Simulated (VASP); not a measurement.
Write the native input for VASP 6.6.1 that does the following.

```
Task                            : G0W0 quasiparticle levels
Functional                      : PBE
Potentials or basis             : VASP PAW PBE potentials, release 64 (B_GW, P_GW)
Cutoff                          : 500 eV
k mesh                          : 6 × 6 × 6
Occupations                     : gaussian, width 0.01 eV
Spin                            : no spin polarisation
Dipole correction               : no
GW scheme                       : G0W0
GW iterations                   : 1
Cutoff of the response function : 150
Frequency points                : 96
Empty bands                     : 99
Further INCAR settings          : ALGO = EVGW0; EDIFF = 1e-08; NBANDS = 103
```

BP:

```xyz
2
Lattice="-0.0177 2.2733 2.2733 2.2733 -0.0177 2.2733 2.2733 2.2733 -0.0177" Properties=species:S:1:pos:R:3 pbc="T T T"
B    -0.0013   -0.0013   -0.0013
P     1.1335    1.1335    1.1335
```

The input as run:

POSCAR

```
BP
1.0
   -0.0176534898      2.2733453358      2.2733453358
    2.2733453358     -0.0176534898      2.2733453358
    2.2733453358      2.2733453358     -0.0176534898
B P
1 1
Direct
   -0.0002845727     -0.0002845727     -0.0002845727
    0.2502845727      0.2502845727      0.2502845727
```

INCAR.step1

```
SYSTEM = BP
PREC = Accurate
ENCUT = 500
EDIFF = 1E-8
ISMEAR = 0
SIGMA = 0.01
LREAL = .False.
LASPH = .True.
NELM = 100
ALGO = Normal
LWAVE = .True.
LCHARG = .False.
GGA = PE
```

INCAR.step2

```
SYSTEM = BP
PREC = Accurate
ENCUT = 500
EDIFF = 1E-8
ISMEAR = 0
SIGMA = 0.01
LREAL = .False.
LASPH = .True.
NELM = 1
ALGO = Exact
LWAVE = .True.
LCHARG = .False.
GGA = PE
NBANDS = 103
LOPTICS = .True.
ISTART = 1
```

INCAR.step3

```
SYSTEM = BP
PREC = Accurate
ENCUT = 500
EDIFF = 1E-8
ISMEAR = 0
SIGMA = 0.01
LREAL = .False.
LASPH = .True.
ALGO = EVGW0
LWAVE = .False.
LCHARG = .False.
GGA = PE
NELMGW = 1
NBANDS = 103
ENCUTGW = 150.0
NOMEGA = 96
PRECFOCK = Fast
ISTART = 1
NBANDSGW = 12
OMEGAMAX = 20
```

KPOINTS

```
regular mesh
0
Gamma
  6 6 6
  0 0 0
```

Potentials or basis: VASP PAW PBE potentials, release 64 (B_GW, P_GW).

Launch:

```console
$ cat potpaw_PBE.64/B_GW/POTCAR potpaw_PBE.64/P_GW/POTCAR > POTCAR
$ cp INCAR.step1 INCAR
$ mpirun -np 1 vasp_std > vasp.out
$ cp INCAR.step2 INCAR
$ mpirun -np 1 vasp_std > vasp.out
$ cp INCAR.step3 INCAR
$ mpirun -np 1 vasp_std > vasp.out
```

Results of the run:

The quasiparticle gap is 1.94 eV. The least direct quasiparticle gap is 4.14 eV, the band gap of the starting levels on the mesh is 1.29 eV and the least direct gap of the starting levels on the mesh is 3.26 eV.

Caveat: the k points lie up to 0.40 Å⁻¹ apart; bands, screening cutoff and mesh are small and nothing is extrapolated, so the quasiparticle values aren't converged.

Wall time 19 min on 1 thread of AMD EPYC 7R43 64-Core Processor (Zen 3), with other jobs on the host, peak memory 0.51 GiB.
